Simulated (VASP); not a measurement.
Here is a VASP 6.6.1 calculation.

File INCAR:

```
ALGO     = Normal         # electronic algorithm
EDIFF    = 1E-6           # SCF threshold, eV
EDIFFG   = -0.04          # ionic threshold
ENCUT    = 600            # plane-wave cutoff, eV
GGA      = PE             # functional
IBRION   = 2              # ionic algorithm
ISIF     = 3              # what is computed and relaxed
ISMEAR   = 0              # smearing method
LASPH    = T              # aspherical terms in the spheres
LCHARG   = F              # write CHGCAR
LREAL    = F              # projectors in reciprocal space
LWAVE    = F              # write WAVECAR
NELM     = 100            # most SCF steps
NSW      = 90             # ionic steps
PREC     = Accurate       # precision mode
SIGMA    = 0.1            # smearing width, eV
```

The input KPOINTS:

```
k-points
0
Gamma
  6 6 4
```

File POSCAR:

```
Cr
1.0
    3.8034697405      0.0000000000      0.0000000000
   -1.9017348703      3.2939014178      0.0000000000
    0.0000000000      0.0000000000      4.4275574967
Cr
4
Direct
    0.0000000000      0.0000000000      0.2500000000
    0.0000000000      0.0000000000      0.7500000000
    0.3333333333      0.6666666667      0.7500000000
    0.6666666667      0.3333333333      0.2500000000
```

Potentials or basis: VASP PAW PBE potentials, release 64 (Cr_pv).

The run is started by

```bash
$ cat potpaw_PBE.64/Cr_pv/POTCAR > POTCAR
$ mpirun -np 1 vasp_std > vasp.out
```

Problem. Predict the band gap on the k mesh.

Solution. Zero (band 24 reaches 8.39 eV, above the bottom of band 25 at 7.90 eV).

Problem. Predict the relaxed volume.

Solution. 13.83 Å³/atom.

Problem. Estimate the space group after relaxing (to 0.05 Å).

Solution. P6_3/mmc (No. 194).

Problem. Predict the relaxed cell.

Solution. a = 3.817 Å, b = 3.817 Å, c = 4.385 Å, α = 90.00°, β = 90.00°, γ = 120.00°.

Final structure:
```xyz
4
Lattice="3.8170 0.0000 0.0000 -1.9085 3.3056 0.0000 0.0000 0.0000 4.3847" Properties=species:S:1:pos:R:3 pbc="T T T"
Cr    3.8170    0.0000    1.0962
Cr    0.0000    0.0000    3.2886
Cr    0.0000    2.2037    3.2886
Cr    1.9085    1.1019    1.0962
```

Caveat: the run has no spin polarisation. Spin polarisation is off, so any magnetic state and its effect on volume and gap are missing.

Run time: the PBE cell relaxation behind this (4 atoms in its input) took 85 s of wall time on one MPI rank of Intel Xeon Platinum 8259CL (Skylake/Cascade Lake). The host was shared with other jobs.
